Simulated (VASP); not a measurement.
Runs of VASP 6.6.1 on VN2. The structure is that of space group I4/mcm (No. 140), or close to it. The cells are those of the table. 

| cell | gap on the mesh (eV) | pressure (GPa) | largest force (eV/Å) |
| --- | --- | --- | --- |
| a = 3.964 Å, angles 116.5, 116.5, 96.2°, 6 atoms | none | 5.6 | 0.54 |
| a = 3.945 Å, angles 115.0, 115.0, 98.8°, 6 atoms | none | (b) | 0.25 |
| a = 4.010 Å, angles 119.3, 119.3, 91.2°, 6 atoms | none | 13.0 | 1.25 |
| a = 3.921 Å, angles 112.3, 112.3, 103.9°, 6 atoms | none | -0.5 | 0.09 |
| a = 3.912 Å, angles 108.9, 108.9, 110.5°, 6 atoms | none | (a) | 0.44 |
| a = 3.915 Å, angles 111.1, 111.1, 106.2°, 6 atoms | none | -1.1 | 0.25 |

Alike in all rows: task single point; level PBE; potentials or basis VASP PAW PBE potentials, release 64 (V_sv, N); no spin polarisation; k mesh 18 × 18 × 18; cutoff (eV) 520; smearing gaussian 0.15 eV.

**Question.** Fill in the values left out.

**Answer.** (a) 0.8; (b) 2.9.

Caveats: the run has no spin polarisation; forces of over 1 eV/Å act on the atoms, so gaps and moduli don't describe the material at rest (some runs).

A gap of «none» marks levels without a gap at the run's occupations.

Run times: 6 timed runs behind this (PBE single point; inputs of 6 atoms) took 7.2 to 27 min of wall time each (median 17 min), on one MPI rank of various Intel Xeon processors. Launch command: `mpirun -np 1 vasp_std > vasp.out`. The hosts were shared with other jobs.
